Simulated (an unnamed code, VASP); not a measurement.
**Two plane-wave programs on CdTe**

The input INCAR:

```
PREC = Accurate
ENCUT = 400
EDIFF = 1E-6
ISMEAR = 0
SIGMA = 0.05
LREAL = False
LASPH = True
NELM = 120
ALGO = Normal
ISIF = 2
LWAVE = False
LCHARG = False
LDIPOL = True
IDIPOL = 3
DIPOL = 0.5 0.5 0.390
GGA = PE
IVDW = 12
NBANDS = 26
GGA_COMPAT = False
NELMDL = -8
```

File KPOINTS:

```
regular mesh
0
Gamma
  6 6 1
```

Contents of POSCAR:

```
CdTe
1.0
    4.6795476115      0.0000000000      0.0000000000
   -2.3397738057      4.0526071098      0.0000000000
    0.0000000000      0.0000000000     18.5598975116
Cd Te
2 2
Direct
    0.3333333333      0.6666666667      0.2710116666
    0.0000000000      1.4444444444      0.5366353723
    0.6666666667      0.3333333333      0.2424582354
    0.3333333333      1.1111111111      0.5080819412
```

Input for the unnamed code:

```yaml
crystal:
  lattice:
    - [4.6795460501, 0.0, 0.0]
    - [-2.339773025, 4.0526057576, 0.0]
    - [0.0, 0.0, 18.5599064158]
  atoms:
    - { symbol: Cd, position: [0.3333333333, 0.6666666667, 0.2710117764] }
    - { symbol: Te, position: [0.6666666667, 0.3333333333, 0.2424581191] }
    - { symbol: Cd, position: [0.0, 1.4444444444, 0.5366355946] }
    - { symbol: Te, position: [0.3333333333, 1.1111111111, 0.5080819373] }
basis:
  ecutwfc: 420
kpoints:
  mp_grid: { grid: [6, 6, 1] }
hamiltonian:
  xc: pbe
  pseudopotentials: { kind: paw, paw: { folder: soft_1 } }
  dispersion: d3bj
scf:
  occupations: { method: gaussian, width: 0.05 }
output:
  forces: true
  eigenvalues: true
efield:
  axis: 3
  dipole_correction: true
  ramp_width: 0.04
```

Alike in both runs: task single point; functional PBE; dispersion D3(BJ); k mesh 6 × 6 × 1; occupations gaussian, width 0.05 eV; no spin polarisation.

```csv
,VASP,unnamed code
version,VASP 6.6.1,unnamed code
potentials or method,"VASP PAW PBE potentials, release 64 (Cd, Te)","scalar-relativistic, plane waves, PAW"
plane-wave cutoff (eV),400,420
valence electrons in the cell,36,72
```

VASP gave:

* gap on the k mesh at the Fermi level (eV): 0.56
* least direct gap on the mesh (eV): 0.56
* rms of the force components (eV/Å): 0.037

Q: Estimate the unnamed code's values.

A: gap on the k mesh at the Fermi level (eV): 0.58; least direct gap on the mesh (eV): 0.58; rms of the force components (eV/Å): 0.035.

VASP's potentials hold 36 valence electrons a cell and the unnamed code's 72, so a difference there can come from the potentials and not from the codes.

Neither program's run includes spin-orbit coupling.

Cost of the runs:

- unnamed code: 26 s of wall time on 1 thread of an Arm Neoverse V2, started by `dft run input.yaml --threads 1 --pin off --max-ram 3072MiB --backend cpu --events-out ev --progress --plain --runs-dir out`.

Each run was timed once on a host shared with other jobs, which can slow it. A run may also have computed things that aren't shown. The unnamed code was a development build. These times show the scale of the cost.
